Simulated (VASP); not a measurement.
Write the native input for VASP 6.6.1 that does the following.

```yaml
Task: relaxation of cell and atoms
Functional: PBEsol
Potentials_or_basis: VASP PAW PBE potentials, release 64 (V_sv, N)
Cutoff: 600 eV
k_mesh: 12 × 12 × 12
Occupations: gaussian, width 0.1 eV
Spin: no spin polarisation
Dipole_correction: no
Further_INCAR_settings: ALGO = Normal; EDIFF = 1e-06; IBRION = 2; EDIFFG = -0.005; NSW = 100; ISIF = 3
```

The structure of VN2 lies in POSCAR:

```
VN2
1.0
   -2.1277737171      2.1277737171      2.4631892457
    2.1277737171     -2.1277737171      2.4631892457
    2.1277737171      2.1277737171     -2.4631892457
V N
2 4
Direct
    0.2500000000      0.2500000000      0.0000000000
    0.7500000000      0.7500000000      0.0000000000
    0.1142592876      0.6142592876      0.7285185752
    0.6142592876      0.8857407124      0.5000000000
    0.8857407124      0.3857407124      0.2714814248
    0.3857407124      0.1142592876      0.5000000000
```

The input as run:

INCAR

```
SYSTEM = VN2
PREC = Accurate
ENCUT = 600
EDIFF = 1E-6
ISMEAR = 0
SIGMA = 0.1
LREAL = .False.
LASPH = .True.
NELM = 80
ALGO = Normal
ISIF = 3
LWAVE = .False.
LCHARG = .False.
GGA = PS
IBRION = 2
NSW = 100
EDIFFG = -0.005
```

KPOINTS

```
regular mesh
0
Gamma
  12 12 12
  0 0 0
```

Potentials or basis: VASP PAW PBE potentials, release 64 (V_sv, N).

Command:

```sh
$ cat potpaw_PBE.64/V_sv/POTCAR potpaw_PBE.64/N/POTCAR > POTCAR
$ mpirun -np 1 vasp_std > vasp.out
```

It gave:

| Quantity | Value |
| --- | --- |
| Relaxed volume | 7.44 Å³/atom |
| Relaxed cell | a = 3.888 Å, b = 3.888 Å, c = 3.888 Å, α = 113.51°, β = 113.51°, γ = 101.66° |
| Space group after relaxing (to 0.1 Å) | I4/mcm (No. 140) |
| Energy gained by relaxing | 0.2 meV/atom |
| Ionic steps | 8 |
| Pressure after relaxing | 0.0 GPa |
| Band gap on the k mesh | zero (bands 23 and 24 overlap by 0.42 eV) |

Caveat: the PAW data sets were made with another functional, which shifts forces and pressure a little; the run has no spin polarisation.

Wall time 7.6 min on 1 thread of AMD EPYC 9R45 (Zen 5), on a shared host, peak memory 0.3 GiB.
